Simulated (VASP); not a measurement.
# Zr2Si4GePd (P4mm) in VASP: single point with PBE

Aim: the single point of Zr2Si4GePd with PBE.

Everything below comes from runs of VASP 6.6.1. Logs are shortened: lines on timing, memory, paths and dates and some standing lists are left out, and cuts for length are marked.

### Step 1. The cell of the first run

Symmetry: P4mm, No. 99, tetragonal system. Conventional cell: a = 3.008 Å, b = 3.008 Å, c = 14.933 Å, α = 90.00°, β = 90.00°, γ = 90.00°. Zr (site symmetry 4mm) has 8 Si at 2.87 to 2.91 Å and 5 Zr at 3.01 to 3.87 Å and 1 Ge at 3.88 Å within 3.9 Å. Zr (site symmetry 4mm) has 8 Si at 2.88 Å and 5 Zr at 3.01 to 3.87 Å and 1 Pd at 3.45 Å within 3.9 Å. Within 3.6 Å of Si (site symmetry 4mm) lie 4 Pd at 2.70 Å and 4 Ge at 2.97 Å and 5 Si at 3.01 to 3.17 Å. Si (site symmetry 4mm) has 4 Ge at 2.85 Å and 4 Zr at 2.91 Å and 6 Si at 3.01 to 3.97 Å within 4.0 Å. Si (site symmetry 4mm) has 8 Zr at 2.87 to 2.88 Å and 6 Si at 3.01 to 3.91 Å within 4.0 Å. Si (site symmetry 4mm) has 4 Pd at 2.61 Å and 4 Zr at 2.88 Å and 5 Si at 3.01 to 3.17 Å within 3.4 Å. Ge (site symmetry 4mm) has 8 Si at 2.85 to 2.97 Å and 4 Ge at 3.01 Å and 1 Pd at 3.73 Å and 1 Zr at 3.88 Å within 3.9 Å. Pd (site symmetry 4mm) has 8 Si at 2.61 to 2.70 Å and 4 Pd at 3.01 Å and 1 Zr at 3.45 Å within 3.5 Å.

The cell was generated, and may not be a known phase.

### Step 2. Single point, PBE

File INCAR:

```
SYSTEM = Zr2Si4GePd
  PREC = Accurate
  ENCUT = 500
  EDIFF = 1E-6
  ISMEAR = 0
  SIGMA = 0.2
  LREAL = .FALSE.
  LASPH = .TRUE.
  NELM = 120
  ALGO = Normal
  ISIF = 2
  LWAVE = .FALSE.
  LCHARG = .FALSE.
  GGA = PE
  NBANDS = 42
  GGA_COMPAT = .FALSE.
```

File KPOINTS:

```
Automatic mesh
0
G
  6 6 1
  0 0 0
```

File POSCAR:

```
Zr2Si4GePd
1.0
    3.0076751237      0.0000000000      0.0000000000
    0.0000000000      3.0076751237      0.0000000000
    0.0000000000      0.0000000000     14.9327560497
Zr Si Ge Pd
2 4 1 1
Direct
    0.0000000000      0.0000000000      0.5031335220
    0.0000000000      0.0000000000      0.7621037743
    0.5000000000      0.5000000000      0.1044582815
    0.5000000000      0.5000000000      0.3700812109
    0.5000000000      0.5000000000      0.6317984554
    0.5000000000      0.5000000000      0.8919844782
    0.0000000000      0.0000000000      0.2431038897
    0.0000000000      0.0000000000     -0.0066625921
```

Potentials or basis: VASP PAW PBE potentials, release 64 (Zr_sv, Si, Ge_d, Pd).

Run with:

```bash
cat potpaw_PBE.64/Zr_sv/POTCAR potpaw_PBE.64/Si/POTCAR potpaw_PBE.64/Ge_d/POTCAR potpaw_PBE.64/Pd/POTCAR > POTCAR
mpirun -np 1 vasp_std > vasp.out
```

OUTCAR:

```text
SYSTEM = Zr2Si4GePd
   PREC = Accurate
   ENCUT = 500
   EDIFF = 1E-6
   ISMEAR = 0
   LREAL = .FALSE.
   LASPH = .TRUE.
   NELM = 120
   ISIF = 2
   GGA = PE

 ion  position               nearest neighbor table
   1  0.000  0.000  0.503-   5 2.87   5 2.87   5 2.87   5 2.87   4 2.91   4 2.91   4 2.91   4 2.91
                             2 3.87
   2  0.000  0.000  0.762-   6 2.88   6 2.88   6 2.88   6 2.88   5 2.88   5 2.88   5 2.88   5 2.88
                             8 3.45   1 3.87
   3  0.500  0.500  0.104-   8 2.70   8 2.70   8 2.70   8 2.70   7 2.97   7 2.97   7 2.97   7 2.97

   4  0.500  0.500  0.370-   7 2.85   7 2.85   7 2.85   7 2.85   1 2.91   1 2.91   1 2.91   1 2.91

   5  0.500  0.500  0.632-   1 2.87   1 2.87   1 2.87   1 2.87   2 2.88   2 2.88   2 2.88   2 2.88

   6  0.500  0.500  0.892-   8 2.61   8 2.61   8 2.61   8 2.61   2 2.88   2 2.88   2 2.88   2 2.88

   7  0.000  0.000  0.243-   4 2.85   4 2.85   4 2.85   4 2.85   3 2.97   3 2.97   3 2.97   3 2.97

   8  0.000  0.000  0.993-   6 2.61   6 2.61   6 2.61   6 2.61   3 2.70   3 2.70   3 2.70   3 2.70
                             2 3.45

  LATTYP: Found a simple tetragonal cell.
 ALAT       =     3.0076751237
 C/A-ratio  =     4.9648833187

  Lattice vectors:

 A1 = (   3.0076751237,   0.0000000000,   0.0000000000)
 A2 = (   0.0000000000,   3.0076751237,   0.0000000000)
 A3 = (   0.0000000000,   0.0000000000,  14.9327560497)

Analysis of symmetry for initial positions (statically):
=====================================================================
 Subroutine PRICEL returns:
 Original cell was already a primitive cell.

 Routine SETGRP: Setting up the symmetry group for a
 simple tetragonal supercell.

 Subroutine GETGRP returns: Found  8 space group operations
 (whereof  8 operations were pure point group operations)
 out of a pool of 16 trial point group operations.

The static configuration has the point symmetry C_4v.

Analysis of symmetry for dynamics (positions and initial velocities):
=====================================================================
 Subroutine PRICEL returns:
 Original cell was already a primitive cell.

 Routine SETGRP: Setting up the symmetry group for a
 simple tetragonal supercell.

 Subroutine GETGRP returns: Found  8 space group operations
 (whereof  8 operations were pure point group operations)
 out of a pool of 16 trial point group operations.

The dynamic configuration has the point symmetry C_4v.

 Subroutine INISYM returns: Found  8 space group operations
 (whereof  8 operations are pure point group operations),
 and found     1 'primitive' translations

----------------------------------------------------------------------------------------

                                     Primitive cell

  volume of cell :     135.0833

  direct lattice vectors                    reciprocal lattice vectors
     3.007675124  0.000000000  0.000000000     0.332482718  0.000000000  0.000000000
     0.000000000  3.007675124  0.000000000     0.000000000  0.332482718  0.000000000
     0.000000000  0.000000000 14.932756050     0.000000000  0.000000000  0.066966874

  length of vectors
     3.007675124  3.007675124 14.932756050     0.332482718  0.332482718  0.066966874

  position of ions in fractional coordinates (direct lattice)
     0.000000000  0.000000000  0.503133522
     0.000000000  0.000000000  0.762103774
     0.500000000  0.500000000  0.104458282
     0.500000000  0.500000000  0.370081211
     0.500000000  0.500000000  0.631798455
     0.500000000  0.500000000  0.891984478
     0.000000000  0.000000000  0.243103890
     0.000000000  0.000000000  0.993337408

  ion indices of the primitive-cell ions
   primitive index   ion index
                 1           1
                 2           2
                 3           3
                 4           4
                 5           5
                 6           6
                 7           7
                 8           8

----------------------------------------------------------------------------------------

 KPOINTS: Automatic mesh

Automatic generation of k-mesh.
 Grid dimensions read from file:
 generate k-points for:    6    6    1

 Generating k-lattice:

  Cartesian coordinates                     Fractional coordinates (reciprocal lattice)
     0.055413786  0.000000000  0.000000000     0.166666667  0.000000000  0.000000000
     0.000000000  0.055413786  0.000000000     0.000000000  0.166666667  0.000000000
     0.000000000  0.000000000  0.066966874     0.000000000  0.000000000  1.000000000

  Length of vectors
     0.055413786  0.055413786  0.066966874

  Shift w.r.t. Gamma in fractional coordinates (k-lattice)
     0.000000000  0.000000000  0.000000000

 Subroutine IBZKPT returns following result:
 ===========================================

 Found     10 irreducible k-points:

 Following reciprocal coordinates:
            Coordinates               Weight
  0.000000  0.000000  0.000000      1.000000
  0.166667  0.000000  0.000000      4.000000
  0.333333  0.000000  0.000000      4.000000
  0.500000  0.000000  0.000000      2.000000
  0.166667  0.166667  0.000000      4.000000
  0.333333  0.166667  0.000000      8.000000
  0.500000  0.166667  0.000000      4.000000
  0.333333  0.333333  0.000000      4.000000
  0.500000  0.333333  0.000000      4.000000
  0.500000  0.500000  0.000000      1.000000
   k-points           NKPTS =     10   k-points in BZ     NKDIM =     10   number of bands    NBANDS=     42
   number of dos      NEDOS =    301   number of ions     NIONS =      8
   total plane-waves  NPLWV =  64512
   dimension x,y,z NGX =    24 NGY =   24 NGZ =  112
   dimension x,y,z NGXF=    48 NGYF=   48 NGZF=  224
   ions per type =               2   4   1   1
   NGX,Y,Z   is equivalent  to a cutoff of  13.27, 13.27, 12.47 a.u.
   NGXF,Y,Z  is equivalent  to a cutoff of  26.53, 26.53, 24.94 a.u.
 SYSTEM =  Zr2Si4GePd
   PREC   = accura    normal or accurate (medium, high low for compatibility)
   ISTART =      0    job   : 0-new  1-cont  2-samecut
   ICHARG =      2    charge: 1-file 2-atom 10-const
   ISPIN  =      1    spin polarized calculation?
   LNONCOLLINEAR =      F non collinear calculations
   LSORBIT =      F    spin-orbit coupling
   LASPH  =      T    aspherical Exc in radial PAW
   ENCUT  =  500.0 eV  36.75 Ry    6.06 a.u.   5.48  5.48 27.23*2*pi/ulx,y,z
   NELM   =    120;   NELMIN=  2; NELMDL= -5     # of ELM steps
   EDIFF  = 0.1E-05   stopping-criterion for ELM
   LREAL  =      F    real-space projection
   EDIFFG = 0.1E-04   stopping-criterion for IOM
   NSW    =      0    number of steps for IOM
   IBRION =     -1    ionic relax: 0-MD 1-quasi-New 2-CG
   NFREE  =      0    steps in history (QN), initial steepest desc. (CG)
   ISIF   =      2    stress and relaxation
   ISYM   =      2    0-nonsym 1-usesym 2-fastsym
   POTIM  = 0.5000    time-step for ionic-motion
   TEBEG  =    0.0;   TEEND  =   0.0 temperature during run
   PSTRESS=    0.0 pullay stress
   NELECT =      64.0000    total number of electrons
   NUPDOWN=      -1.0000    fix difference up-down
   EMIN   =  10.00;   EMAX   =-10.00  energy-range for DOS
   EFERMI =   0.00;   METHOD = LEGACY
   ISMEAR =     0;   SIGMA  =   0.20  broadening in eV -4-tet -1-fermi 0-gaus
   EFERMI_NEDOS =   21; number of points for ismear=-14 and -15
   IALGO  =     38    algorithm
   IMIX   =      4    mixing-type and parameters
     AMIX     =   0.40;   BMIX     =  1.00
     AMIX_MAG =   1.60;   BMIX_MAG =  1.00
  volume/ion in A,a.u.               =      16.89       113.95
  Fermi-wavevector in a.u.,A,eV,Ry     =   1.276245  2.411754 22.161204  1.628803
  Thomas-Fermi vector in A             =   2.408912
   LORBIT       =      0    0 simple, 1 ext, 2 COOP (PROOUT), +10 PAW based schemes
   GGA     = PE    functional components
   LHFCALC =     F    Hartree Fock is set to
   AEXX    =    0.0000 exact exchange contribution
   IVDW    =     0    specifies the selected vdW correction
   LEPSILON=     F    determine dielectric tensor
   LRPA    =     F    only Hartree local field effects (RPA)
 non-spin polarized calculation
 Gauss-broadening in eV      SIGMA  =   0.20
  energy-cutoff  :      500.00
  volume of cell :      135.08
 maximum number of plane-waves:      3479
 NGX is ok and might be reduce to    24

 number of electron      64.0000003 magnetization

 Free energy of the ion-electron system (eV)
  ---------------------------------------------------
  ext. energy  EPLUGINS =         0.00000000
  ---------------------------------------------------
  free energy    TOTEN  =       -50.16412289 eV

  energy without entropy =      -50.10170289  energy(sigma->0) =      -50.13291289

 E-fermi :   9.5649     XC(G=0): -11.4857

 val. band max:        9.5494485004   @ k =   0.5000   0.1667   0.0000
 cond. band min:       9.7613113188   @ k =   0.1667   0.1667   0.0000
 fundamental gap:      0.2118628185
 Fermi energy:         9.5648806565

 k-point     1 :       0.0000    0.0000    0.0000
  band No.  band energies     occupation
      1     -39.1526      2.00000
      2     -39.0728      2.00000
      3     -17.4054      2.00000
      4     -17.2788      2.00000
      5     -16.7305      2.00000
      6     -16.7305      2.00000
[... 34 lines left out ...]
     41      14.0903      0.00000
     42      14.3708      0.00000

 k-point     2 :       0.1667    0.0000    0.0000
  band No.  band energies     occupation
      1     -39.1275      2.00000
      2     -39.0477      2.00000
      3     -17.3697      2.00000
      4     -17.2455      2.00000
      5     -16.9796      2.00000
      6     -16.9100      2.00000
[... 34 lines left out ...]
     41      13.2812      0.00000
     42      14.5058      0.00000

 k-point     3 :       0.3333    0.0000    0.0000
  band No.  band energies     occupation
      1     -39.0769      2.00000
      2     -38.9970      2.00000
      3     -17.4515      2.00000
      4     -17.3813      2.00000
      5     -17.2972      2.00000
      6     -17.1776      2.00000
[... 34 lines left out ...]
     41      13.7007      0.00000
     42      13.8878      0.00000

 k-point     4 :       0.5000    0.0000    0.0000
  band No.  band energies     occupation
      1     -39.0513      2.00000
      2     -38.9714      2.00000
      3     -17.6757      2.00000
      4     -17.6050      2.00000
      5     -17.2608      2.00000
      6     -17.1433      2.00000
[... 34 lines left out ...]
     41      14.2256      0.00000
     42      14.5617      0.00000

 k-point     5 :       0.1667    0.1667    0.0000
  band No.  band energies     occupation
      1     -39.1027      2.00000
      2     -39.0228      2.00000
      3     -17.3354      2.00000
      4     -17.2132      2.00000
      5     -16.9674      2.00000
      6     -16.9392      2.00000
[... 34 lines left out ...]
     41      13.0357      0.00000
     42      13.9751      0.00000

 k-point     6 :       0.3333    0.1667    0.0000
  band No.  band energies     occupation
      1     -39.0526      2.00000
      2     -38.9726      2.00000
      3     -17.4180      2.00000
      4     -17.3480      2.00000
      5     -17.2658      2.00000
      6     -17.1476      2.00000
[... 34 lines left out ...]
     41      12.8179      0.00000
     42      13.2164      0.00000

 k-point     7 :       0.5000    0.1667    0.0000
  band No.  band energies     occupation
      1     -39.0272      2.00000
      2     -38.9473      2.00000
      3     -17.6386      2.00000
      4     -17.5682      2.00000
      5     -17.2308      2.00000
      6     -17.1144      2.00000
[... 34 lines left out ...]
     41      13.1495      0.00000
     42      13.4829      0.00000

 k-point     8 :       0.3333    0.3333    0.0000
  band No.  band energies     occupation
      1     -39.0034      2.00000
      2     -38.9234      2.00000
      3     -17.3622      2.00000
      4     -17.3359      2.00000
      5     -17.2924      2.00000
      6     -17.2664      2.00000
[... 34 lines left out ...]
     41      12.3031      0.00000
     42      12.6946      0.00000

 k-point     9 :       0.5000    0.3333    0.0000
  band No.  band energies     occupation
      1     -38.9785      2.00000
      2     -38.8985      2.00000
      3     -17.5632      2.00000
      4     -17.4934      2.00000
      5     -17.3143      2.00000
      6     -17.2448      2.00000
[... 34 lines left out ...]
     41      11.8767      0.00000
     42      12.9596      0.00000

 k-point    10 :       0.5000    0.5000    0.0000
  band No.  band energies     occupation
      1     -38.9540      2.00000
      2     -38.8739      2.00000
      3     -17.5250      2.00000
      4     -17.5250      2.00000
      5     -17.4553      2.00000
      6     -17.4553      2.00000
[... 34 lines left out ...]
     41      11.8823      0.00000
     42      12.4649      0.00000

------------------------ aborting loop because EDIFF is reached ----------------------------------------

  FORCE on cell =-STRESS in cart. coord.  units (eV):
  Direction    XX          YY          ZZ          XY          YZ          ZX
  --------------------------------------------------------------------------------------
  -------------------------------------------------------------------------------------
  Total       -0.0044594     -0.0044594     -0.0341951      0.0000000      0.0000000      0.0000000
  in kB       -0.0528913     -0.0528913     -0.4055763      0.0000000      0.0000000      0.0000000
  external PRESSURE =      -0.1704530 kB  Pullay stress =       0.0000000 kB

 VOLUME and BASIS-vectors are now :
 -----------------------------------------------------------------------------
  energy-cutoff  :      500.00
  volume of cell :      135.08
      direct lattice vectors                 reciprocal lattice vectors
     3.007675124  0.000000000  0.000000000     0.332482718  0.000000000  0.000000000
     0.000000000  3.007675124  0.000000000     0.000000000  0.332482718  0.000000000
     0.000000000  0.000000000 14.932756050     0.000000000  0.000000000  0.066966874

 POSITION                                       TOTAL-FORCE (eV/Angst)
 -----------------------------------------------------------------------------------
      0.00000      0.00000      7.51317         0.000000     -0.000000     -0.022585
      0.00000      0.00000     11.38031         0.000000     -0.000000      0.004207
      1.50384      1.50384      1.55985         0.000000      0.000000      0.009693
      1.50384      1.50384      5.52633         0.000000     -0.000000     -0.007336
      1.50384      1.50384      9.43449         0.000000     -0.000000      0.005129
      1.50384      1.50384     13.31979         0.000000     -0.000000      0.016440
      0.00000      0.00000      3.63021        -0.000000     -0.000000      0.009007
      0.00000      0.00000     14.83327        -0.000000     -0.000000     -0.014555
 -----------------------------------------------------------------------------------
    total drift:                                0.000000      0.000000     -0.000324

  FREE ENERGIE OF THE ION-ELECTRON SYSTEM (eV)
  ---------------------------------------------------
  free  energy   TOTEN  =       -50.1641228880 eV

  energy  without entropy=      -50.1017028910  energy(sigma->0) =      -50.13291289
```

Wall time 64 s (1 thread of Intel Xeon 8481C, shared host); peak memory 0.27 GiB.

What came out:

- Free energy: -50.1641 eV
- Pressure: 0.0 GPa
- Largest force: 0.023 eV/Å
- Band gap on the k mesh: zero (bands 32 and 33 overlap by 1.86 eV)

Forces on the atoms (eV/Å):
```
Zr   0.000  0.000 -0.023
Zr   0.000  0.000  0.004
Si   0.000  0.000  0.010
Si   0.000  0.000 -0.007
Si   0.000  0.000  0.005
Si   0.000  0.000  0.016
Ge   0.000  0.000  0.009
Pd   0.000  0.000 -0.015
```

Caveat: the k points lie up to 0.42 Å⁻¹ apart, too coarse for converged energies and pressures of a metal.

The gap in the log of VASP goes by the Fermi energy; the results here count the filled bands.